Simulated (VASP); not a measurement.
# PdAu in VASP: single point with PBE

Aim: the single point of PdAu with PBE.

Program: VASP 6.6.1. These are calculated values, not measurements. Logs are shortened: lines on timing, memory, paths and dates and some standing lists are left out, and cuts for length are marked.

## (1) The cell of the first run

The cell holds a slab with vacuum, 6 atoms: a = 2.852 Å, b = 2.852 Å, c = 26.530 Å, α = 90.00°, β = 90.00°, γ = 120.00°.

## (2) Single point, PBE

The input, INCAR:

```
PREC = Accurate
ENCUT = 400
EDIFF = 1E-6
ISMEAR = -1
SIGMA = 0.05
LREAL = F
LASPH = T
NELM = 120
ALGO = Normal
ISIF = 2
LWAVE = F
LCHARG = F
LDIPOL = T
IDIPOL = 3
DIPOL = 0.5 0.5 0.500
GGA = PE
NBANDS = 40
GGA_COMPAT = F
NELMDL = -8
```

The input, KPOINTS:

```
regular mesh
0
Gamma
  11 11 1
```

The input, POSCAR:

```
PdAu
1.0
    2.8524526758      0.0000000000      0.0000000000
   -1.4262263379      2.4702964803      0.0000000000
    0.0000000000      0.0000000000     26.5296600175
Pd Au
3 3
Direct
    0.3333333333      0.6666666667      0.2827024543
    0.0000000000      0.0000000000      0.4565404909
    0.6666666667      0.3333333333      0.6303785274
    0.6666666667      0.3333333333      0.3696214726
    0.3333333333      0.6666666667      0.5434595091
    0.0000000000      0.0000000000      0.7172975457
```

Potentials or basis: VASP PAW PBE potentials, release 64 (Pd, Au).

Launch:

```bash
$ cat potpaw_PBE.64/Pd/POTCAR potpaw_PBE.64/Au/POTCAR > POTCAR
$ mpirun -np 1 vasp_std > vasp.out
```

OUTCAR:

```text
PREC = Accurate
   ENCUT = 400
   EDIFF = 1E-6
   ISMEAR = -1
   LREAL = F
   LASPH = T
   NELM = 120
   ISIF = 2
   GGA = PE
   NELMDL = -8

 ion  position               nearest neighbor table
   1  0.333  0.667  0.283-   4 2.83   4 2.83   4 2.83
   2  0.000  0.000  0.457-   5 2.83   5 2.83   5 2.83   4 2.83   4 2.83   4 2.83
   3  0.667  0.333  0.630-   5 2.83   5 2.83   6 2.83   6 2.83   6 2.83   5 2.83
   4  0.667  0.333  0.370-   1 2.83   2 2.83   1 2.83   2 2.83   2 2.83   1 2.83
   5  0.333  0.667  0.543-   2 2.83   2 2.83   2 2.83   3 2.83   3 2.83   3 2.83
   6  0.000  0.000  0.717-   3 2.83   3 2.83   3 2.83

  LATTYP: Found a hexagonal cell.
 ALAT       =     2.8524526758
 C/A-ratio  =     9.3006486111

  Lattice vectors:

 A1 = (   2.8524526758,   0.0000000000,   0.0000000000)
 A2 = (  -1.4262263379,   2.4702964803,   0.0000000000)
 A3 = (   0.0000000000,   0.0000000000,  26.5296600175)

Analysis of symmetry for initial positions (statically):
=====================================================================
 Subroutine PRICEL returns:
 Original cell was already a primitive cell.

 Routine SETGRP: Setting up the symmetry group for a
 hexagonal supercell.

 Subroutine GETGRP returns: Found  6 space group operations
 (whereof  6 operations were pure point group operations)
 out of a pool of 24 trial point group operations.

The static configuration has the point symmetry C_3v.

Analysis of symmetry for dynamics (positions and initial velocities):
=====================================================================
 Subroutine PRICEL returns:
 Original cell was already a primitive cell.

 Routine SETGRP: Setting up the symmetry group for a
 hexagonal supercell.

 Subroutine GETGRP returns: Found  6 space group operations
 (whereof  6 operations were pure point group operations)
 out of a pool of 24 trial point group operations.

The dynamic configuration has the point symmetry C_3v.

 Subroutine INISYM returns: Found  6 space group operations
 (whereof  6 operations are pure point group operations),
 and found     1 'primitive' translations

----------------------------------------------------------------------------------------

                                     Primitive cell

  volume of cell :     186.9387

  direct lattice vectors                    reciprocal lattice vectors
     2.852452676  0.000000000  0.000000000     0.350575492  0.202404855  0.000000000
    -1.426226338  2.470296480  0.000000000     0.000000000  0.404809709  0.000000000
[... 96 lines left out ...]
   NUPDOWN=      -1.0000    fix difference up-down
   EMIN   =  10.00;   EMAX   =-10.00  energy-range for DOS
   EFERMI =   0.00;   METHOD = LEGACY
   ISMEAR =    -1;   SIGMA  =   0.05  broadening in eV -4-tet -1-fermi 0-gaus
   EFERMI_NEDOS =   21; number of points for ismear=-14 and -15
   IALGO  =     38    algorithm
   IMIX   =      4    mixing-type and parameters
     AMIX     =   0.40;   BMIX     =  1.00
     AMIX_MAG =   1.60;   BMIX_MAG =  1.00
  volume/ion in A,a.u.               =      31.16       210.25
  Fermi-wavevector in a.u.,A,eV,Ry     =   1.139258  2.152885 17.659109  1.297908
  Thomas-Fermi vector in A             =   2.275961
   LORBIT       =      0    0 simple, 1 ext, 2 COOP (PROOUT), +10 PAW based schemes
   GGA     = PE    functional components
   LHFCALC =     F    Hartree Fock is set to
   AEXX    =    0.0000 exact exchange contribution
   IVDW    =     0    specifies the selected vdW correction
   LEPSILON=     F    determine dielectric tensor
   LRPA    =     F    only Hartree local field effects (RPA)
 non-spin polarized calculation
  energy-cutoff  :      400.00
  volume of cell :      186.94
 maximum number of plane-waves:      3435
 NGX is ok and might be reduce to    20
   NGX =  9   NGY =  9   NGZ = 87

 dipolmoment           0.000000      0.000000      0.020592 electrons x Angstroem

 number of electron      63.0000006 magnetization

 dipolmoment           0.000000      0.000000     -0.002492 electrons x Angstroem

 Free energy of the ion-electron system (eV)
  ---------------------------------------------------
  ext. energy  EPLUGINS =         0.00000000
  ---------------------------------------------------
  free energy    TOTEN  =       -24.77961028 eV

  energy without entropy =      -24.74733084  energy(sigma->0) =      -24.76347056

 E-fermi :   2.1447     XC(G=0):  -7.3199

 val. band max:        2.1344639060   @ k =   0.1818   0.1818   0.0000
 cond. band min:       2.1471824206   @ k =   0.4545   0.0909   0.0000
 fundamental gap:      0.0127185146
 Fermi energy:         2.1446923522

 k-point     1 :       0.0000    0.0000    0.0000
  band No.  band energies     occupation
      1      -6.0962      2.00000
      2      -5.6575      2.00000
      3      -5.2445      2.00000
      4      -3.5489      2.00000
      5      -3.2651      2.00000
      6      -2.7166      2.00000
[... 677 lines left out ...]
     39       9.0470      0.00000
     40       9.3324      0.00000

------------------------ aborting loop because EDIFF is reached ----------------------------------------

 vacuum level on the upper side and lower side of the slab       (xc-potential included)        -0.040         0.019

  FORCE on cell =-STRESS in cart. coord.  units (eV):
  Direction    XX          YY          ZZ          XY          YZ          ZX
  --------------------------------------------------------------------------------------
  -------------------------------------------------------------------------------------
  Total       -0.5479594     -0.5479594      1.6084525      0.0000000     -0.0000000      0.0000000
  in kB       -4.6963427     -4.6963427     13.7854072      0.0000000     -0.0000000      0.0000000
  external PRESSURE =       1.4642406 kB  Pullay stress =       0.0000000 kB

 VOLUME and BASIS-vectors are now :
 -----------------------------------------------------------------------------
  energy-cutoff  :      400.00
  volume of cell :      186.94
      direct lattice vectors                 reciprocal lattice vectors
     2.852452676  0.000000000  0.000000000     0.350575492  0.202404855  0.000000000
    -1.426226338  2.470296480  0.000000000     0.000000000  0.404809709  0.000000000
     0.000000000  0.000000000 26.529660017     0.000000000  0.000000000  0.037693661

 POSITION                                       TOTAL-FORCE (eV/Angst)
 -----------------------------------------------------------------------------------
     -0.00000      1.64686      7.50000         0.000000      0.000000     -0.093134
      0.00000      0.00000     12.11186        -0.000000      0.000000      0.023904
      1.42623      0.82343     16.72373         0.000000     -0.000000     -0.050781
      1.42623      0.82343      9.80593        -0.000000      0.000000     -0.064249
     -0.00000      1.64686     14.41780         0.000000      0.000000     -0.035534
      0.00000      0.00000     19.02966        -0.000000      0.000000      0.219795
 -----------------------------------------------------------------------------------
    total drift:                                0.000000     -0.000000      0.000043

  FREE ENERGIE OF THE ION-ELECTRON SYSTEM (eV)
  ---------------------------------------------------
  free  energy   TOTEN  =       -24.7796102844 eV

  energy  without entropy=      -24.7473308372  energy(sigma->0) =      -24.76347056

 vacuum level on the upper side and lower side of the slab         7.331         7.402
```

OSZICAR:

```text
N       E                     dE             d eps       ncg     rms          rms(c)
DAV:   1     0.362481074661E+03    0.36248E+03   -0.26336E+04  1288   0.114E+03
DAV:   2    -0.153160038331E+02   -0.37780E+03   -0.35089E+03  1488   0.274E+02
DAV:   3    -0.269013133941E+02   -0.11585E+02   -0.11228E+02  1424   0.487E+01
[... 32 lines left out ...]
DAV:  36    -0.247795431544E+02   -0.12493E-04   -0.10146E-04  1376   0.417E-02    0.227E-02
DAV:  37    -0.247795970982E+02   -0.53944E-04   -0.29364E-05  1456   0.249E-02    0.184E-02
DAV:  38    -0.247796034073E+02   -0.63090E-05   -0.35667E-06  1128   0.151E-02    0.136E-02
DAV:  39    -0.247796097176E+02   -0.63104E-05   -0.91465E-06  1200   0.293E-02    0.650E-03
DAV:  40    -0.247796102844E+02   -0.56676E-06   -0.27420E-06  1120   0.760E-03
   1 F= -.24779610E+02 E0= -.24763471E+02  d E =-.322794E-01
```

stdout:

```text
POSCAR found type information on POSCAR PdAu
 POSCAR found :  2 types and       6 ions
 scaLAPACK will be used
 LDA part: xc-table for (Slater+PW92), standard interpolation
 POSCAR, INCAR and KPOINTS ok, starting setup
 FFT: planning ... GRIDC
 FFT: planning ... GRID_SOFT
 FFT: planning ... GRID
 WAVECAR not read
 entering main loop
```

Run time: 4.5 min. Hardware: 1 thread of Intel Xeon 8481C, shared host; peak memory 0.29 GiB.

Results:

* Free energy: -24.7796 eV
* Largest force: 0.220 eV/Å
* Band gap on the k mesh: zero (an odd number of electrons rules out a gap without spin polarisation)

Forces on the atoms (eV/Å):
```
Pd   0.000  0.000 -0.093
Pd   0.000  0.000  0.024
Pd   0.000  0.000 -0.051
Au   0.000  0.000 -0.064
Au   0.000  0.000 -0.036
Au   0.000  0.000  0.220
```

Caveat: spin-orbit coupling is left out, which moves the levels of the heavy elements.
